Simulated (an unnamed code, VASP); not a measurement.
## MgNb4O10 in VASP and in the unnamed code

Contents of POSCAR:

```
MgNb4O10
1.0
    5.0394536741     -0.0016617149     -0.0083905673
    0.0041885155      5.6106565646      0.0148253018
    2.4433760838      1.5736886312      6.2706506460
Mg Nb O
1 4 10
Direct
    0.2370109057      0.3522023716      0.0567467198
    0.8714044253      0.2727294718      0.7410070192
    0.5938867012      0.1979711928      0.3382833004
    0.1314811539      0.7327081425      0.2719219555
    0.3992798223      0.7972594758      0.6786304554
    0.8734520221      0.3705073143      0.3939912883
    0.2462452838      0.1509903841      0.6049484449
    0.1337874600      0.6378992622      0.5903892136
    0.7431646435      0.8474987452      0.3984910064
    0.1333319082      0.7276772508      0.0005982239
    0.8936991075      0.2452168159      0.0116648910
    0.4206921291      0.5014277136      0.2288778106
    0.6562899776      0.9954383897      0.7705572209
    0.5542943638      0.4778980047      0.7792280230
    0.3379060959      0.0378144647      0.2087384271
```

File INCAR.step1:

```
ALGO = Normal
EDIFF = 1E-4
ENCUT = 520
GGA = PE
ISMEAR = 0
KPAR = 4
LASPH = T
LCHARG = F
LREAL = Auto
LWAVE = T
NBANDS = 70
NELM = 80
PREC = Accurate
SIGMA = 0.01
```

The input INCAR.step2:

```
ALGO = Normal
EDIFF = 1E-7
ENCUT = 520
ISIF = 2
ISMEAR = 0
ISTART = 1
KPAR = 4
LASPH = T
LCHARG = F
LMIXTAU = T
LREAL = Auto
LWAVE = F
METAGGA = R2SCAN
NBANDS = 70
NELM = 80
PREC = Accurate
SIGMA = 0.01
```

KPOINTS

```
k-points
0
Gamma
  6 6 4
```

Input for the unnamed code:

```yaml
crystal:
  lattice:
    - [5.0394536741, -0.0016617149, -0.0083905673]
    - [0.0041885155, 5.6106565646, 0.0148253018]
    - [2.4433760838, 1.5736886312, 6.270650646]
  atoms:
    - { symbol: Mg, position: [0.2370109057, 0.3522023716, 0.0567467198] }
    - { symbol: Nb, position: [0.8714044253, 0.2727294718, 0.7410070192] }
    - { symbol: Nb, position: [0.5938867012, 0.1979711928, 0.3382833004] }
    - { symbol: Nb, position: [0.1314811539, 0.7327081425, 0.2719219555] }
    - { symbol: Nb, position: [0.3992798223, 0.7972594758, 0.6786304554] }
    - { symbol: O, position: [0.8734520221, 0.3705073143, 0.3939912883] }
    - { symbol: O, position: [0.2462452838, 0.1509903841, 0.6049484449] }
    - { symbol: O, position: [0.13378746, 0.6378992622, 0.5903892136] }
    - { symbol: O, position: [0.7431646435, 0.8474987452, 0.3984910064] }
    - { symbol: O, position: [0.1333319082, 0.7276772508, 0.0005982239] }
    - { symbol: O, position: [0.8936991075, 0.2452168159, 0.011664891] }
    - { symbol: O, position: [0.4206921291, 0.5014277136, 0.2288778106] }
    - { symbol: O, position: [0.6562899776, 0.9954383897, 0.7705572209] }
    - { symbol: O, position: [0.5542943638, 0.4778980047, 0.779228023] }
    - { symbol: O, position: [0.3379060959, 0.0378144647, 0.2087384271] }
kpoints:
  mp_grid: { grid: [6, 6, 4] }
  band_path:
    path:
      - [0.0, 0.0, 0.0]
      - [0.0, 0.5, 0.0]
      - [0.5, 0.0, 0.0]
      - [0.0, 0.0, -0.5]
      - [-0.5, -0.5, -0.5]
      - [-0.5, 0.0, -0.5]
      - [0.0, -0.5, -0.5]
      - [-0.5, 0.5, 0.0]
      - [0.385417, 0.125, -0.46875]
      - [0.177083, 0.135417, -0.317708]
    npoints: 1
hamiltonian:
  xc: r2scan
scf:
  occupations: { method: fixed }
  n_extra_bands: 7
output:
  forces: true
  stress: true
  eigenvalues: true
```

Alike in both runs: task single point; functional r2SCAN; k mesh 6 × 6 × 4; no spin polarisation.

|  | VASP | unnamed code |
| --- | --- | --- |
| version | VASP 6.6.1 | unnamed code |
| potentials or method | VASP PAW PBE potentials, release 64 (Mg, Nb_sv, O) | plane waves, PAW |
| plane-wave cutoff (eV) | 520 | 500 |
| occupations | gaussian, width 0.01 eV | fixed |
| valence electrons in the cell | 114 | 122 |

VASP gave:

```
gap on the k mesh at the Fermi level (eV) : 0.59
pressure (GPa)                            : -0.1
rms of the force components (eV/Å)        : 0.014
```

**Question.** Which values does the unnamed code return?

**Answer.** gap on the k mesh at the Fermi level (eV): 0.59; pressure (GPa): 0.0; rms of the force components (eV/Å): 0.001.

VASP's potentials were made for PBE, not for r2SCAN. Atom by atom the forces differ by 0.013 eV/Å (rms over components). VASP's potentials hold 114 valence electrons a cell and the unnamed code's 122, so a difference there can come from the potentials and not from the codes.

Time and hardware:

- unnamed code: 25 s of wall time on 1 NVIDIA H100 GPU, with 2 threads of an AMD EPYC 7R13 (Zen 3).

Each run was timed once on a host shared with other jobs, which can slow it. A time includes anything else that the run computed. The unnamed code was a development build.
